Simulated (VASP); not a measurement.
# V (P6/mmm) in VASP: relaxation of cell and atoms with PBE

Aim: the relaxation of cell and atoms of V with PBE.

Program: VASP 6.6.1. These are calculated values, not measurements. Logs are shortened: lines on timing, memory, paths and dates and some standing lists are left out, and cuts for length are marked.

## (1) The cell of the first run

It takes space group P6/mmm (No. 191, hexagonal). Conventional cell: a = 4.440 Å, b = 4.440 Å, c = 2.746 Å, α = 90.00°, β = 90.00°, γ = 120.00°. Within 3.6 Å of V (site symmetry 6/mmm) lie 14 V at 2.75 to 2.91 Å. V (site symmetry -6m2) has 11 V at 2.56 to 2.91 Å within 3.4 Å.

This isn't the form of V at room conditions, which is bcc.

## (2) Relaxation of cell and atoms, PBE, collinear spin

INCAR

```
  PREC = Accurate
  ENCUT = 500
  EDIFF = 1E-7
  ISMEAR = 0
  SIGMA = 0.1
  LREAL = F
  LASPH = T
  NELM = 200
  ALGO = Normal
  ISIF = 3
  LWAVE = F
  LCHARG = F
  ISPIN = 2
  MAGMOM = 1.18 -0.14 -0.14
  LORBIT = 11
  LMAXMIX = 4
  GGA = PE
  IBRION = 2
  NSW = 80
  EDIFFG = -0.05
  GGA_COMPAT = F
  NELMIN = 4
```

KPOINTS

```
regular mesh
0
Gamma
  6 6 8
```

POSCAR

```
V
1.0
    4.4403798700      0.0000000000      0.0000000000
   -2.2201899350      3.8454817698      0.0000000000
    0.0000000000      0.0000000000      2.7461126142
V
3
Direct
    0.0000000000      0.0000000000      0.0000000000
    0.3333333333      0.6666666667      0.5000000000
    0.6666666667      0.3333333333      0.5000000000
```

Potentials or basis: VASP PAW PBE potentials, release 64 (V_sv).

The run is started by

```sh
cat potpaw_PBE.64/V_sv/POTCAR > POTCAR
mpirun -np 1 vasp_std > vasp.out
```

OUTCAR:

```text
PREC = Accurate
   ENCUT = 500
   EDIFF = 1E-7
   ISMEAR = 0
   LREAL = F
   LASPH = T
   NELM = 200
   ISIF = 3
   ISPIN = 2
   LORBIT = 11
   GGA = PE
   IBRION = 2
   NSW = 80
   EDIFFG = -0.05
   NELMIN = 4

 ion  position               nearest neighbor table
   1  0.000  0.000  0.000-   2 2.91   3 2.91   2 2.91   3 2.91   2 2.91   2 2.91   3 2.91   3 2.91
                             3 2.91   3 2.91   2 2.91   2 2.91
   2  0.333  0.667  0.500-   3 2.56   3 2.56   3 2.56   1 2.91   1 2.91   1 2.91   1 2.91   1 2.91
                             1 2.91
   3  0.667  0.333  0.500-   2 2.56   2 2.56   2 2.56   1 2.91   1 2.91   1 2.91   1 2.91   1 2.91
                             1 2.91

  LATTYP: Found a hexagonal cell.
 ALAT       =     4.4403798700
 C/A-ratio  =     0.6184409205

  Lattice vectors:

 A1 = (   4.4403798700,   0.0000000000,   0.0000000000)
 A2 = (  -2.2201899350,   3.8454817698,   0.0000000000)
 A3 = (   0.0000000000,   0.0000000000,   2.7461126142)

Analysis of symmetry for initial positions (statically):
=====================================================================
 Subroutine PRICEL returns:
 Original cell was already a primitive cell.

 Routine SETGRP: Setting up the symmetry group for a
 hexagonal supercell.

 Subroutine GETGRP returns: Found 24 space group operations
 (whereof 24 operations were pure point group operations)
 out of a pool of 24 trial point group operations.

The static configuration has the point symmetry D_6h.

Analysis of symmetry for dynamics (positions and initial velocities):
=====================================================================
 Subroutine PRICEL returns:
 Original cell was already a primitive cell.

 Routine SETGRP: Setting up the symmetry group for a
 hexagonal supercell.

 Subroutine GETGRP returns: Found 24 space group operations
 (whereof 24 operations were pure point group operations)
 out of a pool of 24 trial point group operations.

The dynamic configuration has the point symmetry D_6h.

Analysis of structural, dynamic, and magnetic symmetry:
=====================================================================
 Subroutine PRICEL returns:
 Original cell was already a primitive cell.

 Routine SETGRP: Setting up the symmetry group for a
 hexagonal supercell.

 Subroutine GETGRP returns: Found 24 space group operations
 (whereof 24 operations were pure point group operations)
 out of a pool of 24 trial point group operations.
[... 119 lines left out ...]
   EFERMI_NEDOS =   21; number of points for ismear=-14 and -15
   IALGO  =     38    algorithm
   IMIX   =      4    mixing-type and parameters
     AMIX     =   0.40;   BMIX     =  1.00
     AMIX_MAG =   1.60;   BMIX_MAG =  1.00
  volume/ion in A,a.u.               =      15.63       105.48
  Fermi-wavevector in a.u.,A,eV,Ry     =   1.539572  2.909369 32.249637  2.370281
  Thomas-Fermi vector in A             =   2.645781
   LORBIT       =     11    0 simple, 1 ext, 2 COOP (PROOUT), +10 PAW based schemes
   GGA     = PE    functional components
   LHFCALC =     F    Hartree Fock is set to
   AEXX    =    0.0000 exact exchange contribution
   IVDW    =     0    specifies the selected vdW correction
   LEPSILON=     F    determine dielectric tensor
   LRPA    =     F    only Hartree local field effects (RPA)
 conjugate gradient relaxation of ions
 spin polarized calculation
 Gauss-broadening in eV      SIGMA  =   0.10
  energy-cutoff  :      500.00
  volume of cell :       46.89
 maximum number of plane-waves:      1222
   NGX = 17   NGY = 17   NGZ = 11

--------------------------------------- Ionic step        1  -------------------------------------------

 number of electron      39.0000000 magnetization       1.0139309

 Free energy of the ion-electron system (eV)
  ---------------------------------------------------
  ext. energy  EPLUGINS =         0.00000000
  ---------------------------------------------------
  free energy    TOTEN  =       -25.89538004 eV

  energy without entropy =      -25.87548355  energy(sigma->0) =      -25.88543180

------------------------ aborting loop because EDIFF is reached ----------------------------------------

  FORCE on cell =-STRESS in cart. coord.  units (eV):
  Direction    XX          YY          ZZ          XY          YZ          ZX
  --------------------------------------------------------------------------------------
  -------------------------------------------------------------------------------------
  Total       -2.7657510     -2.7657510     -8.4389115      0.0000000      0.0000000      0.0000000
  in kB      -94.5005722    -94.5005722   -288.3419233      0.0000000      0.0000000      0.0000000
  external PRESSURE =    -159.1143559 kB  Pullay stress =       0.0000000 kB
[... 143 lines left out ...]
 number of electron      38.9999992 magnetization      -0.0000001

 number of electron      38.9999992 magnetization       0.0000004

 E-fermi :  10.0334     XC(G=0): -12.9465

 val. band max:       10.0147507420   @ k =   0.1667   0.1667   0.3750
 cond. band min:      10.0373829479   @ k =   0.3333   0.1667   0.5000
 fundamental gap:      0.0226322059
 Fermi energy:        10.0334471148

 spin component 1

 k-point     1 :       0.0000    0.0000    0.0000
  band No.  band energies     occupation
      1     -53.8812      1.00000
      2     -53.7277      1.00000
      3     -53.6737      1.00000
      4     -27.8679      1.00000
      5     -27.8679      1.00000
      6     -27.7560      1.00000
[... 1320 lines left out ...]
 number of electron      38.9999990 magnetization       0.0000000

 number of electron      38.9999990 magnetization      -0.0000000

 Free energy of the ion-electron system (eV)
  ---------------------------------------------------
  ext. energy  EPLUGINS =         0.00000000
  ---------------------------------------------------
  free energy    TOTEN  =       -26.61901189 eV

  energy without entropy =      -26.59700493  energy(sigma->0) =      -26.60800841

 E-fermi :   9.7234     XC(G=0): -12.8101

 val. band max:        9.7127984743   @ k =   0.1667   0.1667   0.3750
 cond. band min:       9.7370527426   @ k =   0.3333   0.1667   0.5000
 fundamental gap:      0.0242542682
 Fermi energy:         9.7233900633

 spin component 1

 k-point     1 :       0.0000    0.0000    0.0000
  band No.  band energies     occupation
      1     -54.2194      1.00000
      2     -54.0809      1.00000
      3     -54.0302      1.00000
      4     -28.1982      1.00000
      5     -28.1982      1.00000
      6     -28.0939      1.00000
[... 1273 lines left out ...]
  FREE ENERGIE OF THE ION-ELECTRON SYSTEM (eV)
  ---------------------------------------------------
  free  energy   TOTEN  =       -26.6190118903 eV

  energy  without entropy=      -26.5970049336  energy(sigma->0) =      -26.60800841

 reached required accuracy - stopping structural energy minimisation

 total charge

# of ion       s       p       d       tot
------------------------------------------
    1        2.332   6.231   3.060  11.623
    2        2.341   6.208   3.135  11.684
    3        2.341   6.208   3.135  11.684
--------------------------------------------------
tot          7.014  18.647   9.330  34.991

 magnetization (x)

# of ion       s       p       d       tot
------------------------------------------
    1       -0.000  -0.000   0.000   0.000
    2       -0.000  -0.000  -0.000  -0.000
    3       -0.000  -0.000  -0.000  -0.000
--------------------------------------------------
tot         -0.000  -0.000  -0.000  -0.000
```

OSZICAR:

```text
N       E                     dE             d eps       ncg     rms          rms(c)
DAV:   1     0.522646208051E+03    0.52265E+03   -0.22493E+04  3244   0.186E+03
DAV:   2    -0.563694966226E+01   -0.52828E+03   -0.52547E+03  3255   0.630E+02
[... 92 lines left out ...]
DAV:   5    -0.266192296316E+02    0.20562E-02   -0.18380E-02  4635   0.136E+00    0.168E-01
DAV:   6    -0.266190148842E+02    0.21475E-03   -0.19694E-03  4013   0.505E-01    0.423E-02
DAV:   7    -0.266190137176E+02    0.11666E-05   -0.60808E-05  3884   0.867E-02    0.125E-02
DAV:   8    -0.266190126769E+02    0.10407E-05   -0.77455E-06  4728   0.252E-02    0.401E-03
DAV:   9    -0.266190119891E+02    0.68781E-06   -0.81172E-07  3544   0.889E-03    0.658E-04
DAV:  10    -0.266190118903E+02    0.98769E-07   -0.45755E-08  1869   0.208E-03
   7 F= -.26619012E+02 E0= -.26608008E+02  d E =-.147703E-01  mag=     0.0000
```

Wall time 11 min (1 thread of Oxide Virtual Turin-like, shared host); peak memory 0.17 GiB.

What came out:

- Free energy: -26.6190 eV
- Relaxed volume: 13.65 Å³/atom
- Relaxed cell: a = 4.452 Å, b = 4.452 Å, c = 2.386 Å, α = 90.00°, β = 90.00°, γ = 120.00°
- Space group after relaxing (to 0.1 Å): P6/mmm (No. 191)
- Energy gained by relaxing: 241.2 meV/atom
- Ionic steps: 7
- Pressure after relaxing: 0.0 GPa
- Net moment: 0.00 μB per cell
- Valence electrons inside the program's atomic spheres: V 11.62, 11.68 (each value once)

Step by step:
```
step  energy change (eV)  largest force (eV/Å)  pressure (GPa)  volume (Å³)
   1              0.0000                0.0000          -15.91        46.89
   2             -0.4244                0.0000           22.47        37.00
   3             -0.5775                0.0000            6.01        39.81
   4             -0.6951                0.0000            4.89        39.95
   5             -0.7089                0.0000            4.71        39.94
   6             -0.7094                0.0000           -4.22        42.00
   7             -0.7236                0.0000           -0.01        40.96
```

Final structure:
```xyz
3
Lattice="4.4524 0.0000 0.0000 -2.2262 3.8559 0.0000 0.0000 0.0000 2.3862" Properties=species:S:1:pos:R:3 pbc="T T T"
V     0.0000    0.0000    0.0000
V     0.0000    2.5706    1.1931
V     2.2262    1.2853    1.1931
```

Caveat: the moments typed at the start vanished in this run.
